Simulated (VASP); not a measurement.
A run of VASP 6.6.1 is set up as follows.

Contents of INCAR:

```
SYSTEM = Pd
PREC = Accurate
ENCUT = 600
EDIFF = 1E-8
ISMEAR = -1
SIGMA = 0.1
LREAL = .FALSE.
LASPH = .TRUE.
NELM = 60
ALGO = Normal
ISIF = 3
LWAVE = .FALSE.
LCHARG = .FALSE.
GGA = CA
IBRION = 6
NFREE = 2
POTIM = 0.015
NSW = 1
```

File KPOINTS:

```
regular mesh
0
G
  24 24 24
  0 0 0
```

Contents of POSCAR:

```
Pd
1.0
    0.0000000000      1.9099441487      1.9099441487
    1.9099441487      0.0000000000      1.9099441487
    1.9099441487      1.9099441487      0.0000000000
Pd
1
Direct
    0.0000000000      0.0000000000      0.0000000000
```

Potentials or basis: VASP PAW LDA potentials, release 64 (Pd).

The run is started by

```sh
$ cat potpaw_LDA.64/Pd/POTCAR > POTCAR
$ mpirun -np 1 vasp_std > vasp.out
```

**Question.** Estimate the elastic constants C11, C12, C44.

**Answer.** 298, 223, 100 GPa.

**Question.** Predict the Voigt bulk modulus.

**Answer.** 248 GPa.

Elastic tensor in Voigt notation (GPa, in the Cartesian axes of the cell as first typed):
```
298 223 223   0   0   0
223 298 223   0   0   0
223 223 298   0   0   0
  0   0   0 100   0   0
  0   0   0   0 100   0
  0   0   0   0   0 100
```

Note on the elastic constants: the cell is under a pressure of 4.2 GPa, the mean of the first three numbers on the first "in kB" line of OUTCAR. By the convention of its IBRION = 6 tables, VASP leaves the pressure out of the nine constants of the upper-left block (C11, C12, …, C33). The slopes of stress against strain, which give the moduli and decide stability, include it. So 4.2 GPa was added to those nine, and the others, such as C44, are unchanged. That makes C11 298 GPa in place of 294, and the Voigt bulk modulus 248 GPa in place of 244.

Caveat: the cell is under stress, which shifts elastic constants.

Time and hardware: the LDA elastic-constant run behind this took 22 min (wall time) on one MPI rank of Intel Xeon Platinum 8488C (Sapphire Rapids). The host was shared with other jobs, which can slow a run.
